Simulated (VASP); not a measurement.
# Au (I4_1/amd) in VASP: relaxation of cell and atoms with LDA

Aim: the relaxation of cell and atoms of Au with LDA.

Program: VASP 6.6.1. These are calculated values, not measurements. Logs are shortened: lines on timing, memory, paths and dates and some standing lists are left out, and cuts for length are marked.

### Step 1. The cell of the first run

It takes space group I4_1/amd (No. 141, tetragonal). The conventional cell has a = 5.227 Å, b = 5.227 Å, c = 2.695 Å, α = 90.00°, β = 90.00°, γ = 90.00°. Au (site symmetry -4m2) has 10 Au at 2.70 to 3.30 Å within 3.6 Å.

### Step 2. Relaxation of cell and atoms, LDA, target pressure -2.6 GPa, at which the enthalpy is minimised

INCAR

```
PREC = Accurate
ENCUT = 600
EDIFF = 1E-6
ISMEAR = -1
SIGMA = 0.05
LREAL = F
LASPH = T
NELM = 60
ALGO = Normal
ISIF = 3
LWAVE = F
LCHARG = F
GGA = CA
IBRION = 2
NSW = 32
EDIFFG = -0.005
PSTRESS = -26.0
```

KPOINTS

```
regular mesh
0
Gamma
  16 16 16
```

POSCAR

```
Au
1.0
   -2.6135293730      2.6135293730      1.3476450672
    2.6135293730     -2.6135293730      1.3476450672
    2.6135293730      2.6135293730     -1.3476450672
Au
2
Direct
   -0.3750000000     -0.1250000000     -0.2500000000
    0.3750000000      0.1250000000      0.2500000000
```

Potentials or basis: VASP PAW LDA potentials, release 64 (Au).

Run with:

```sh
cat potpaw_LDA.64/Au/POTCAR > POTCAR
mpirun -np 1 vasp_std > vasp.out
```

OUTCAR:

```text
PREC = Accurate
   ENCUT = 600
   EDIFF = 1E-6
   ISMEAR = -1
   LREAL = F
   LASPH = T
   NELM = 60
   ISIF = 3
   GGA = CA
   IBRION = 2
   NSW = 32
   EDIFFG = -0.005
   PSTRESS = -26.0

 ion  position               nearest neighbor table
   1  0.625  0.875  0.750-   2 2.70   2 2.70   2 2.70   2 2.70   2 3.30   2 3.30   2 3.30   2 3.30

   2  0.375  0.125  0.250-   1 2.70   1 2.70   1 2.70   1 2.70   1 3.30   1 3.30   1 3.30   1 3.30

  LATTYP: Found a body centered tetragonal cell.
 ALAT       =     5.2270587460
 C/A-ratio  =     0.5156418294

  Lattice vectors:

 A1 = (  -2.6135293730,   2.6135293730,   1.3476450672)
 A2 = (   2.6135293730,  -2.6135293730,   1.3476450672)
 A3 = (   2.6135293730,   2.6135293730,  -1.3476450672)

Analysis of symmetry for initial positions (statically):
=====================================================================
 Subroutine PRICEL returns:
 Original cell was already a primitive cell.

 Routine SETGRP: Setting up the symmetry group for a
 body centered tetragonal supercell.

 Subroutine GETGRP returns: Found 16 space group operations
 (whereof  4 operations were pure point group operations)
 out of a pool of 16 trial point group operations.

The static configuration has the point symmetry C_2h.
 The point group associated with its full space group is D_4h.

Analysis of symmetry for dynamics (positions and initial velocities):
=====================================================================
 Subroutine PRICEL returns:
 Original cell was already a primitive cell.

 Routine SETGRP: Setting up the symmetry group for a
 body centered tetragonal supercell.

 Subroutine GETGRP returns: Found 16 space group operations
 (whereof  4 operations were pure point group operations)
 out of a pool of 16 trial point group operations.

The dynamic configuration has the point symmetry C_2h.
 The point group associated with its full space group is D_4h.

 Subroutine INISYM returns: Found 16 space group operations
 (whereof  4 operations are pure point group operations),
 and found     1 'primitive' translations

----------------------------------------------------------------------------------------

                                     Primitive cell

  volume of cell :      36.8206

  direct lattice vectors                    reciprocal lattice vectors
    -2.613529373  2.613529373  1.347645067     0.000000000  0.191312179  0.371017571
     2.613529373 -2.613529373  1.347645067     0.191312179  0.000000000  0.371017571
     2.613529373  2.613529373 -1.347645067     0.191312179  0.191312179  0.000000000

  length of vectors
     3.934109657  3.934109657  3.934109657     0.417437886  0.417437886  0.270556279

  position of ions in fractional coordinates (direct lattice)
     0.625000000  0.875000000  0.750000000
     0.375000000  0.125000000  0.250000000

  ion indices of the primitive-cell ions
   primitive index   ion index
                 1           1
                 2           2

----------------------------------------------------------------------------------------

 KPOINTS: regular mesh

Automatic generation of k-mesh.
 Grid dimensions read from file:
 generate k-points for:   16   16   16

 Generating k-lattice:

  Cartesian coordinates                     Fractional coordinates (reciprocal lattice)
     0.000000000  0.011957011  0.023188598     0.062500000 -0.000000000  0.000000000
     0.011957011  0.000000000  0.023188598    -0.000000000  0.062500000  0.000000000
     0.011957011  0.011957011  0.000000000     0.000000000  0.000000000  0.062500000

  Length of vectors
     0.026089868  0.026089868  0.016909767

  Shift w.r.t. Gamma in fractional coordinates (k-lattice)
     0.000000000  0.000000000  0.000000000

 Subroutine IBZKPT returns following result:
 ===========================================

 Found    349 irreducible k-points:

 Following reciprocal coordinates:
            Coordinates               Weight
  0.000000  0.000000  0.000000      1.000000
  0.062500  0.000000  0.000000      8.000000
  0.125000  0.000000  0.000000      8.000000
  0.187500  0.000000 -0.000000      8.000000
  0.250000  0.000000  0.000000      8.000000
  0.312500  0.000000 -0.000000      8.000000
[... 16 lines left out ...]
 -0.125000  0.062500  0.000000     16.000000
 -0.062500  0.062500  0.000000      4.000000
 [... further k-points ...]
   k-points           NKPTS =    349   k-points in BZ     NKDIM =    349   number of bands    NBANDS=     15
   number of dos      NEDOS =    301   number of ions     NIONS =      2
   total plane-waves  NPLWV =  32768
   dimension x,y,z NGX =    32 NGY =   32 NGZ =   32
   dimension x,y,z NGXF=    64 NGYF=   64 NGZF=   64
   ions per type =               2
   NGX,Y,Z   is equivalent  to a cutoff of  13.52, 13.52, 13.52 a.u.
   NGXF,Y,Z  is equivalent  to a cutoff of  27.04, 27.04, 27.04 a.u.
 SYSTEM =  unknown system
   PREC   = accura    normal or accurate (medium, high low for compatibility)
   ISTART =      0    job   : 0-new  1-cont  2-samecut
   ICHARG =      2    charge: 1-file 2-atom 10-const
   ISPIN  =      1    spin polarized calculation?
   LNONCOLLINEAR =      F non collinear calculations
   LSORBIT =      F    spin-orbit coupling
   LASPH  =      T    aspherical Exc in radial PAW
   ENCUT  =  600.0 eV  44.10 Ry    6.64 a.u.   7.86  7.86  7.86*2*pi/ulx,y,z
   NELM   =     60;   NELMIN=  2; NELMDL= -5     # of ELM steps
   EDIFF  = 0.1E-05   stopping-criterion for ELM
   LREAL  =      F    real-space projection
   EDIFFG = -.5E-02   stopping-criterion for IOM
   NSW    =     32    number of steps for IOM
   IBRION =      2    ionic relax: 0-MD 1-quasi-New 2-CG
   NFREE  =      1    steps in history (QN), initial steepest desc. (CG)
   ISIF   =      3    stress and relaxation
   ISYM   =      2    0-nonsym 1-usesym 2-fastsym
   POTIM  = 0.5000    time-step for ionic-motion
   TEBEG  =    0.0;   TEEND  =   0.0 temperature during run
   PSTRESS=  -26.0 pullay stress
   NELECT =      22.0000    total number of electrons
   NUPDOWN=      -1.0000    fix difference up-down
   EMIN   =  10.00;   EMAX   =-10.00  energy-range for DOS
   EFERMI =   0.00;   METHOD = LEGACY
   ISMEAR =    -1;   SIGMA  =   0.05  broadening in eV -4-tet -1-fermi 0-gaus
   EFERMI_NEDOS =   21; number of points for ismear=-14 and -15
   IALGO  =     38    algorithm
   IMIX   =      4    mixing-type and parameters
     AMIX     =   0.40;   BMIX     =  1.00
     AMIX_MAG =   1.60;   BMIX_MAG =  1.00
  volume/ion in A,a.u.               =      18.41       124.24
  Fermi-wavevector in a.u.,A,eV,Ry     =   1.378856  2.605660 25.867999  1.901244
  Thomas-Fermi vector in A             =   2.503879
   LORBIT       =      0    0 simple, 1 ext, 2 COOP (PROOUT), +10 PAW based schemes
   GGA     = CA    functional components
   LHFCALC =     F    Hartree Fock is set to
   AEXX    =    0.0000 exact exchange contribution
   IVDW    =     0    specifies the selected vdW correction
   LEPSILON=     F    determine dielectric tensor
   LRPA    =     F    only Hartree local field effects (RPA)
 conjugate gradient relaxation of ions
 non-spin polarized calculation
  energy-cutoff  :      600.00
  volume of cell :       36.82
 maximum number of plane-waves:      1250
   NGX = 15   NGY = 15   NGZ = 15

--------------------------------------- Ionic step        1  -------------------------------------------

 number of electron      21.9999999 magnetization

 Free energy of the ion-electron system (eV)
  ---------------------------------------------------
  ext. energy  EPLUGINS =         0.00000000
  ---------------------------------------------------
  free energy    TOTEN  =        -8.48346529 eV

  energy without entropy =       -8.47834102  energy(sigma->0) =       -8.48090315

------------------------ aborting loop because EDIFF is reached ----------------------------------------

  FORCE on cell =-STRESS in cart. coord.  units (eV):
  Direction    XX          YY          ZZ          XY          YZ          ZX
  --------------------------------------------------------------------------------------
  -------------------------------------------------------------------------------------
  Total       -0.4944252     -0.4944252     -0.4474784      0.0000000     -0.0000000      0.0000000
  in kB      -21.5139885    -21.5139885    -19.4711831      0.0000000     -0.0000000      0.0000000
  external PRESSURE =       5.1669466 kB  Pullay stress =     -26.0000000 kB
[... 61 lines left out ...]
  enthalpy is  TOTEN    =        -9.0807451972 eV   P V=       -0.6026696938

--------------------------------------- Ionic step        3  -------------------------------------------

 number of electron      21.9999999 magnetization

 Free energy of the ion-electron system (eV)
  ---------------------------------------------------
  ext. energy  EPLUGINS =         0.00000000
  ---------------------------------------------------
  free energy    TOTEN  =        -8.48159749 eV

  energy without entropy =       -8.47648128  energy(sigma->0) =       -8.47903938

 E-fermi :   7.8179     XC(G=0): -12.4416

 val. band max:        7.8021829108   @ k =  -0.3750   0.3750   0.3750
 cond. band min:       7.8315446011   @ k =   0.5000   0.2500   0.1250
 fundamental gap:      0.0293616903
 Fermi energy:         7.8178659637

 k-point     1 :       0.0000    0.0000    0.0000
  band No.  band energies     occupation
      1      -1.1256      2.00000
      2       1.5661      2.00000
      3       1.7896      2.00000
      4       1.8161      2.00000
      5       2.3132      2.00000
      6       5.2573      2.00000
      7       5.2573      2.00000
      8       5.2978      2.00000
      9       5.2978      2.00000
     10       6.1787      2.00000
     11       7.0620      2.00000
     12      11.6123      0.00000
     13      11.6123      0.00000
     14      15.2064      0.00000
     15      20.2686      0.00000
[... 397 lines left out ...]
 k-point    24 :      -0.0625    0.0625    0.0000
  band No.  band energies     occupation
      1      -1.0728      2.00000
      2       1.5997      2.00000
      3       1.8085      2.00000
      4       1.8137      2.00000
      5       2.3074      2.00000
      6       5.2452      2.00000
      7       5.2627      2.00000
      8       5.3066      2.00000
      9       5.3088      2.00000
     10       6.1461      2.00000
     11       6.9457      2.00000
     12      11.1634      0.00000
     13      11.7922      0.00000
     14      15.6023      0.00000
     15      20.3698      0.00000

 [... further k-points ...]

------------------------ aborting loop because EDIFF is reached ----------------------------------------

  FORCE on cell =-STRESS in cart. coord.  units (eV):
  Direction    XX          YY          ZZ          XY          YZ          ZX
  --------------------------------------------------------------------------------------
  -------------------------------------------------------------------------------------
  Total       -0.5997673     -0.5997673     -0.5921498     -0.0000000      0.0000000      0.0000000
  in kB      -26.0071643    -26.0071643    -25.6768541     -0.0000000      0.0000000      0.0000000
  external PRESSURE =       0.1029391 kB  Pullay stress =     -26.0000000 kB
[... 17 lines left out ...]
  FREE ENERGIE OF THE ION-ELECTRON SYSTEM (eV)
  ---------------------------------------------------
  free  energy   TOTEN  =        -8.4815974870 eV

  energy  without entropy=       -8.4764812787  energy(sigma->0) =       -8.47903938

  enthalpy is  TOTEN    =        -9.0811995952 eV   P V=       -0.5996021083

 reached required accuracy - stopping structural energy minimisation
```

Run time: 7 min. Hardware: 1 thread of Intel Xeon 8259CL, shared host; peak memory 0.32 GiB.

Results:

```
Free energy                                                : -8.4816 eV
Relaxed volume                                             : 18.47 Å³/atom
Relaxed cell                                               : a = 3.938 Å, b = 3.938 Å, c = 3.938 Å, α = 96.74°, β = 96.74°, γ = 139.92°
Space group after relaxing (to 0.1 Å)                      : I4_1/amd (No. 141)
Energy change on relaxing (the run minimises the enthalpy) : +0.9 meV/atom
Ionic steps                                                : 3
Pressure after relaxing                                    : -2.6 GPa
Band gap on the k mesh                                     : zero (bands 11 and 12 overlap by 4.69 eV)
```

The path:
```tsv
step	energy change (eV)	largest force (eV/Å)	pressure (GPa)	volume (Å³)
1	0.0000	0.0000	-2.08	36.82
2	0.0054	0.0000	-3.34	37.14
3	0.0019	0.0000	-2.59	36.95
```

Final structure:
```yaml
crystal:
  lattice:
    - [-2.61616, 2.61616, 1.34962]
    - [2.61616, -2.61616, 1.34962]
    - [2.61616, 2.61616, -1.34962]
  atoms:
    - { symbol: Au, position: [0.62500, 0.87500, 0.75000] }
    - { symbol: Au, position: [0.37500, 0.12500, 0.25000] }
```

Caveat: the cell is relaxed towards a set pressure, so the run minimises the enthalpy, not the energy; spin-orbit coupling is left out, which moves the levels of the heavy elements.

The gap in the log of VASP goes by the Fermi energy; the results here count the filled bands.